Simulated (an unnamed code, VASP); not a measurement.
**Si2N: VASP beside the unnamed code**

```
Si N
1.0
     4.90542    0.00000    0.00000
     0.00000    5.00319    0.00000
     0.00000    0.00000    3.29480
Si N
4 2
Direct
  0.28789 0.31917 0.00000
  0.21211 0.81917 0.50000
  0.71211 0.68083 0.00000
  0.78789 0.18083 0.50000
  0.00000 0.00000 0.00000
  0.50000 0.50000 0.50000
```

Change from the starting cell: species swapped into the NiF2 type (Pnnm, No. 58).

Alike in both runs: task relaxation of cell and atoms; functional PBE; k mesh 4 × 4 × 6; occupations gaussian, width 0.1 eV; no spin polarisation.

```csv
,VASP,unnamed code
version,VASP 6.6.1,unnamed code
potentials or method,"VASP PAW PBE potentials, release 64 (Si, N), cutoff 600 eV","scalar-relativistic, plane waves, PAW"
valence electrons in the cell,26,26
```

```csv
,VASP,unnamed code,unnamed code less VASP
"gap on the k mesh at the Fermi level, each at its own relaxed structure (eV)",none,none,-
relaxed volume (Å³/atom),15.73,12.61,-3.112
relaxed cell length with the largest relative difference (Å),3.339,2.631,-0.7087
```

A gap of «none» marks a metal or a gap that the smearing closes. One of these differences is far larger than is usual between the two programs; its cause wasn't traced.

Noted on VASP's run: the volume moved by over 15 %.

Run times:

- unnamed code: 119 s of wall time on 1 thread of an Arm Neoverse V1, started by `dft run input.yaml --threads 1 --pin off --max-ram 2560MiB --backend cpu --events-out ev --progress --plain --runs-dir out`.

Each run was timed once on a host shared with other jobs, which can slow it. The unnamed code's time covers its whole relaxation, of 32 steps. The unnamed code was a development build.
